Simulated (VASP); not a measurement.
Set up this calculation in VASP 6.6.1, as the native input.

| Item | Value |
| --- | --- |
| Task | single point |
| Functional | PBE |
| Potentials or basis | VASP PAW PBE potentials, release 64 (Si, Te) |
| Cutoff | 400 eV |
| k mesh | 1 × 1 × 1 |
| Occupations | fermi-dirac, width 0.01 eV |
| Spin | no spin polarisation |
| Dipole correction | no |
| Further INCAR settings | LREAL = Auto; ALGO = Normal; EDIFF = 1e-06; NBANDS = 87 |

The structure of Si31Te (a cell with a defect) lies in POSCAR:

```
Si31Te
1.0
   -5.4697269702      5.4697269702      5.4697269702
    5.4697269702     -5.4697269702      5.4697269702
    5.4697269702      5.4697269702     -5.4697269702
Si Te
31 1
Direct
    0.0016838063      0.0015941244      0.2535417668
    0.0016824312      0.2536799106      0.0014512317
    0.0000752418      0.5007921662      0.7527781284
    0.0000114646      0.7528771527      0.5006135634
    0.2537493874      0.0016041515      0.0014243370
    0.2487494365      0.2486623817      0.7476465223
    0.2167147826      0.5008173099      0.5006398219
    0.2487549659      0.7478250478      0.2485298893
    0.5008657764     -0.0000171770      0.7527708387
    0.5009012279      0.2167133419      0.5006361277
    0.5009085938      0.5008082263      0.2164293740
    0.5008464762      0.7528908547     -0.0002223853
    0.7529671390     -0.0000488706      0.5006060203
    0.7479074571      0.2486540783      0.2485149887
    0.7529945413      0.5007925551     -0.0001901228
    0.7847285440      0.7846416660      0.7844773437
    0.0008301666      0.0007500708      0.5005852320
   -0.0058268865      0.2465848955      0.2464482336
    0.0008528352      0.5007455457      0.0006298367
    0.0074861462      0.7532196217      0.7530770635
    0.2466731675     -0.0059129578      0.2464283456
    0.2466767281      0.2466048451     -0.0060863809
    0.2483817837      0.5007833296      0.7548133735
    0.2483739432      0.7550229731      0.5006668414
    0.5008059851      0.0007657366      0.0006151621
    0.5008952301      0.2483257361      0.7548304445
    0.5008694731      0.7549838234      0.2481180376
    0.7533127225      0.0074215870      0.7530793432
    0.7551051419      0.2483220711      0.5006627968
    0.7550753039      0.5007658174      0.2481323277
    0.7533130920      0.7532386762      0.0072521258
    0.5007280117      0.5006641622      0.5004475416
```

These files were run (other wordings do the same):

INCAR

```
PREC     = Accurate       # precision mode
ENCUT    = 400            # plane-wave cutoff, eV
EDIFF    = 1E-6           # SCF threshold, eV
ISMEAR   = -1             # smearing method
SIGMA    = 0.01           # smearing width, eV
LREAL    = Auto         
LASPH    = T              # aspherical terms in the spheres
NELM     = 120            # most SCF steps
ALGO     = Normal         # electronic algorithm
ISIF     = 2              # what is computed and relaxed
LWAVE    = F              # write WAVECAR
LCHARG   = F              # write CHGCAR
GGA      = PE             # functional
NBANDS   = 87             # bands
GGA_COMPAT= F
```

KPOINTS

```
regular mesh
0
Gamma
  1 1 1
```

Potentials or basis: VASP PAW PBE potentials, release 64 (Si, Te).

Run with:

```bash
$ cat potpaw_PBE.64/Si/POTCAR potpaw_PBE.64/Te/POTCAR > POTCAR
$ mpirun -np 1 vasp_gam > vasp.out
```

Results of the run:

* Pressure: 2.2 GPa
* Largest force: 0.729 eV/Å

Caveat: the k points lie up to 0.81 Å⁻¹ apart, too coarse for converged energies, forces and pressures.

Wall time 54 s on 1 thread of Intel Xeon 8481C (shared host), peak memory 0.52 GiB.
